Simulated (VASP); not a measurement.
# CuO (Cccm) in VASP: notebook, part 2 of 2

VASP 6.6.1. The steps go on from the part before.

## 5. Single point, PBE

This run uses another cell than the first one, of 9.49 Å³/atom.

INCAR reads:

```
  PREC = Accurate
  ENCUT = 1340
  EDIFF = 1E-6
  ISMEAR = -1
  SIGMA = 0.05
  LREAL = F
  LASPH = T
  NELM = 120
  ALGO = Normal
  ISIF = 2
  LWAVE = F
  LCHARG = F
  GGA = PE
  NBANDS = 33
  GGA_COMPAT = F
```

KPOINTS reads:

```
Automatic mesh
0
Gamma
  9 9 5
```

POSCAR reads:

```
CuO
1.0
    1.5703059391     -2.3345294837      0.0000000000
    1.5703059391      2.3345294837      0.0000000000
    0.0000000000      0.0000000000      5.1765230657
Cu O
2 2
Direct
    0.5000000000      0.0000000000      0.0000000000
    0.0000000000      0.5000000000      0.5000000000
    0.5000000000      0.5000000000      0.2500000000
    0.5000000000      0.5000000000      0.7500000000
```

Potentials or basis: VASP PAW PBE potentials, release 64 (Cu_sv_GW, O_h).

Command:

```
cat potpaw_PBE.64/Cu_sv_GW/POTCAR potpaw_PBE.64/O_h/POTCAR > POTCAR
mpirun -np 1 vasp_std > vasp.out
```

OUTCAR:

```text
PREC = Accurate
   ENCUT = 1340
   EDIFF = 1E-6
   ISMEAR = -1
   LREAL = F
   LASPH = T
   NELM = 120
   ISIF = 2
   GGA = PE

 ion  position               nearest neighbor table
   1  0.500  0.000  0.000-   3 1.91   4 1.91   3 1.91   4 1.91
   2  0.000  0.500  0.500-   3 1.91   4 1.91   3 1.91   4 1.91
   3  0.500  0.500  0.250-   1 1.91   2 1.91   1 1.91   2 1.91
   4  0.500  0.500  0.750-   1 1.91   2 1.91   1 1.91   2 1.91

  LATTYP: Found a base centered orthorhombic cell.
 ALAT       =     3.1406118782
 B/A-ratio  =     1.4866717533
 C/A-ratio  =     1.6482530368

  Lattice vectors:

 A1 = (   1.5703059391,  -2.3345294837,   0.0000000000)
 A2 = (   1.5703059391,   2.3345294837,   0.0000000000)
 A3 = (   0.0000000000,   0.0000000000,   5.1765230657)

Analysis of symmetry for initial positions (statically):
=====================================================================
 Subroutine PRICEL returns:
 Original cell was already a primitive cell.

 Routine SETGRP: Setting up the symmetry group for a
 base centered orthorhombic supercell.

 Subroutine GETGRP returns: Found  8 space group operations
 (whereof  4 operations were pure point group operations)
 out of a pool of  8 trial point group operations.

The static configuration has the point symmetry C_2h.
 The point group associated with its full space group is D_2h.

Analysis of symmetry for dynamics (positions and initial velocities):
=====================================================================
 Subroutine PRICEL returns:
 Original cell was already a primitive cell.

 Routine SETGRP: Setting up the symmetry group for a
 base centered orthorhombic supercell.

 Subroutine GETGRP returns: Found  8 space group operations
 (whereof  4 operations were pure point group operations)
[... 116 lines left out ...]
   TEBEG  =    0.0;   TEEND  =   0.0 temperature during run
   PSTRESS=    0.0 pullay stress
   NELECT =      50.0000    total number of electrons
   NUPDOWN=      -1.0000    fix difference up-down
   EMIN   =  10.00;   EMAX   =-10.00  energy-range for DOS
   EFERMI =   0.00;   METHOD = LEGACY
   ISMEAR =    -1;   SIGMA  =   0.05  broadening in eV -4-tet -1-fermi 0-gaus
   EFERMI_NEDOS =   21; number of points for ismear=-14 and -15
   IALGO  =     38    algorithm
   IMIX   =      4    mixing-type and parameters
     AMIX     =   0.40;   BMIX     =  1.00
     AMIX_MAG =   1.60;   BMIX_MAG =  1.00
  volume/ion in A,a.u.               =       9.49        64.03
  Fermi-wavevector in a.u.,A,eV,Ry     =   1.794655  3.391406 43.821448  3.220786
  Thomas-Fermi vector in A             =   2.856567
   LORBIT       =      0    0 simple, 1 ext, 2 COOP (PROOUT), +10 PAW based schemes
   GGA     = PE    functional components
   LHFCALC =     F    Hartree Fock is set to
   AEXX    =    0.0000 exact exchange contribution
   IVDW    =     0    specifies the selected vdW correction
   LEPSILON=     F    determine dielectric tensor
   LRPA    =     F    only Hartree local field effects (RPA)
 non-spin polarized calculation
  energy-cutoff  :     1340.00
  volume of cell :       37.95
 maximum number of plane-waves:      4255
 NGX is ok and might be reduce to    36

 number of electron      49.9999999 magnetization

 Free energy of the ion-electron system (eV)
  ---------------------------------------------------
  ext. energy  EPLUGINS =         0.00000000
  ---------------------------------------------------
  free energy    TOTEN  =       -19.45951859 eV

  energy without entropy =      -19.43727561  energy(sigma->0) =      -19.44839710

 E-fermi :   7.0661     XC(G=0): -12.7000

 val. band max:        7.0577800269   @ k =   0.4444   0.1111   0.4000
 cond. band min:       7.0717922848   @ k =  -0.1111   0.1111   0.2000
 fundamental gap:      0.0140122579
 Fermi energy:         7.0661111927

 k-point     1 :       0.0000    0.0000    0.0000
  band No.  band energies     occupation
      1    -105.8038      2.00000
      2    -105.8030      2.00000
      3     -63.3310      2.00000
      4     -63.3294      2.00000
      5     -63.2884      2.00000
      6     -63.2761      2.00000
[... 853 lines left out ...]
     32      19.6659      0.00000
     33      22.0667      0.00000

 [... further k-points ...]
[... 5 lines left out ...]
  --------------------------------------------------------------------------------------
  -------------------------------------------------------------------------------------
  Total        4.6202787      4.6535583      4.6664912     -0.0000000      0.0000000      0.0000000
  in kB      195.0414740    196.4463465    196.9922968     -0.0000000      0.0000000      0.0000000
  external PRESSURE =     196.1600391 kB  Pullay stress =       0.0000000 kB

 VOLUME and BASIS-vectors are now :
 -----------------------------------------------------------------------------
  energy-cutoff  :     1340.00
  volume of cell :       37.95
      direct lattice vectors                 reciprocal lattice vectors
     1.570305939 -2.334529484  0.000000000     0.318409291 -0.214175920  0.000000000
     1.570305939  2.334529484  0.000000000     0.318409291  0.214175920  0.000000000
     0.000000000  0.000000000  5.176523066     0.000000000  0.000000000  0.193179860

 POSITION                                       TOTAL-FORCE (eV/Angst)
 -----------------------------------------------------------------------------------
      0.78515     -1.16726      0.00000        -0.000000     -0.000000      0.000000
      0.78515      1.16726      2.58826         0.000000     -0.000000      0.000000
      1.57031      0.00000      1.29413         0.000000     -0.000000      0.000000
      1.57031      0.00000      3.88239         0.000000      0.000000     -0.000000
 -----------------------------------------------------------------------------------
    total drift:                                0.000000     -0.000000     -0.000000

  FREE ENERGIE OF THE ION-ELECTRON SYSTEM (eV)
  ---------------------------------------------------
  free  energy   TOTEN  =       -19.4595185919 eV

  energy  without entropy=      -19.4372756074  energy(sigma->0) =      -19.44839710
```

OSZICAR:

```text
N       E                     dE             d eps       ncg     rms          rms(c)
DAV:   1     0.134115958118E+04    0.13412E+04   -0.50860E+04  7580   0.906E+03
DAV:   2     0.142694995566E+03   -0.11985E+04   -0.11537E+04  8537   0.158E+03
DAV:   3    -0.173523639919E+02   -0.16005E+03   -0.15434E+03  9735   0.642E+02
DAV:   4    -0.252302288654E+02   -0.78779E+01   -0.77497E+01  8407   0.171E+02
DAV:   5    -0.255331172395E+02   -0.30289E+00   -0.30037E+00  9019   0.297E+01    0.177E+01
DAV:   6    -0.231950522711E+02    0.23381E+01   -0.41398E+01  8732   0.351E+02    0.154E+01
DAV:   7    -0.193908626649E+02    0.38042E+01   -0.14739E+01  8044   0.292E+02    0.419E+00
DAV:   8    -0.194786465517E+02   -0.87784E-01   -0.16248E+00  8932   0.157E+01    0.225E+00
DAV:   9    -0.194631711705E+02    0.15475E-01   -0.60109E-02  9468   0.128E+01    0.603E-01
DAV:  10    -0.194593759191E+02    0.37953E-02   -0.11827E-02  9380   0.688E+00    0.136E-01
DAV:  11    -0.194595668013E+02   -0.19088E-03   -0.20420E-03  9212   0.873E-01    0.674E-02
DAV:  12    -0.194595201079E+02    0.46693E-04   -0.25556E-04  8948   0.272E-01    0.177E-02
DAV:  13    -0.194595180422E+02    0.20657E-05   -0.29954E-05  8444   0.282E-01    0.697E-03
DAV:  14    -0.194595185919E+02   -0.54971E-06   -0.51755E-07  4020   0.611E-02
   1 F= -.19459519E+02 E0= -.19448397E+02  d E =-.222430E-01
```

Run time: 7.6 min. Hardware: 1 thread of Intel Xeon Platinum 8259CL at 2.50GHz (Skylake/Cascade Lake), shared host; peak memory 0.54 GiB.

Results:

- Free energy: -19.4595 eV
- Pressure: 19.6 GPa
- Band gap on the k mesh: zero (bands 25 and 26 overlap by 0.52 eV)

Stress tensor (GPa, compression positive):
```
19.50  0.00  0.00
 0.00 19.64  0.00
 0.00  0.00 19.70
```

Levels at points of the mesh, in eV from the Fermi level:
```tsv
k point	band 21	band 22	band 23	band 24	band 25	band 26	band 27	band 28	band 29	band 30
(0.00, 0.00, 0.00)	-2.75	-2.66	-2.39	-2.00	0.19	1.11	1.92	6.94	7.93	15.63
```

Caveat: the cell stands under pressure; semilocal functionals often make such compounds metallic where correlation or magnetic order opens a gap, which also shifts bond lengths.

## 6. The runs side by side

```csv
level,potentials or basis,cell,k mesh,cutoff (eV),gap on the mesh (eV),pressure (GPa)
r2SCAN,"VASP PAW PBE potentials, release 64 (Cu_sv_GW, O)","a = 2.933, b = 2.933, c = 5.156 Å, angles 90.0, 90.0, 94.5°, 4 atoms",5 × 5 × 3,900,none,-5.2
LDA,"VASP PAW LDA potentials, release 64 (Cu_sv_GW, O)","a = 2.971, b = 2.971, c = 5.224 Å, angles 90.0, 90.0, 94.5°, 4 atoms",9 × 9 × 5,820,none,-17.3
PBEsol,"VASP PAW PBE potentials, release 64 (Cu_sv_GW, O)","a = 2.971, b = 2.971, c = 5.224 Å, angles 90.0, 90.0, 94.5°, 4 atoms",9 × 9 × 5,820,none,-12.0
PBE,"VASP PAW PBE potentials, release 64 (Cu_sv_GW, O_h)","a = 2.814, b = 2.814, c = 5.177 Å, angles 90.0, 90.0, 112.1°, 4 atoms",9 × 9 × 5,1340,none,19.6
```

Alike in all rows: task single point; no spin polarisation; smearing fermi-dirac 0.05 eV.

Caveats: some runs use coarse meshes; semilocal functionals often make such compounds metallic where correlation or magnetic order opens a gap, which also shifts bond lengths; the PAW data sets were made with another functional, which shifts forces and pressure a little (at least some runs); the stress differs along the axes, from -21 to -14 GPa (at least some runs); the stress differs along the axes, from -15 to -9 GPa (at least some runs); the cell stands under pressure (at least some runs).

Absolute energies hang on the potentials; compare differences alone.

The gap in the log of VASP goes by the Fermi energy; the results here count the filled bands.